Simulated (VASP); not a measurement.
A run of VASP 6.6.1 is set up as follows.

Contents of INCAR:

```
SYSTEM = Cd4SeS3
ALGO     = Normal         ! electronic algorithm
EDIFF    = 1E-6           ! SCF threshold, eV
ENCUT    = 520            ! plane-wave cutoff, eV
GGA      = PE             ! functional
ISIF     = 2              ! what is computed and relaxed
ISMEAR   = 0              ! smearing method
LASPH    = .TRUE.         ! aspherical terms in the spheres
LCHARG   = .FALSE.        ! write CHGCAR
LREAL    = .FALSE.        ! projectors in reciprocal space
LWAVE    = .FALSE.        ! write WAVECAR
NBANDS   = 46             ! bands
NELM     = 100            ! most SCF steps
PREC     = Accurate       ! precision mode
SIGMA    = 0.1            ! smearing width, eV
```

Contents of KPOINTS:

```
k-points
0
G
  4 4 4
  0 0 0
```

The input POSCAR:

```
Cd4SeS3
1.0
   -2.9983988857      2.9983988857      5.9938318520
    2.9983988857     -2.9983988857      5.9938318520
    2.9983988857      2.9983988857     -5.9938318520
Cd Se S
4 1 3
Direct
    0.8855549188      0.3707287808      0.0000000000
    0.3707287808      0.8855549188      0.0000000000
    0.1144450812      0.1144450812      0.4851738620
    0.6292712192      0.6292712192      0.5148261380
    0.5000000000      0.5000000000      0.0000000000
    0.7500000000      0.2500000000      0.5000000000
    0.2500000000      0.7500000000      0.5000000000
    0.0000000000      0.0000000000      0.0000000000
```

Potentials or basis: VASP PAW PBE potentials, release 64 (Cd, Se, S).

Run with:

```sh
$ cat potpaw_PBE.64/Cd/POTCAR potpaw_PBE.64/Se/POTCAR potpaw_PBE.64/S/POTCAR > POTCAR
$ mpirun -np 1 vasp_std > vasp.out
```

Task: Predict the pressure.

Result: 0.2 GPa.

Task: Estimate the band gap on the k mesh.

Result: 0.88 eV.

Task: What does it give for the largest force?

Result: 0.016 eV/Å.

Forces in eV/Å, atoms in the order of the input:
```
Cd   0.006 -0.006 -0.013
Cd  -0.006  0.006 -0.013
Cd   0.006  0.006  0.013
Cd  -0.006 -0.006  0.013
Se   0.000  0.000  0.000
S    0.000  0.000  0.000
S    0.000  0.000  0.000
S    0.000  0.000  0.000
```

The PBE single point behind this (8 atoms in its input) needed 4.9 min on one MPI rank of Intel Xeon Platinum 8488C (Sapphire Rapids). The host was shared with other jobs, which can slow a run.
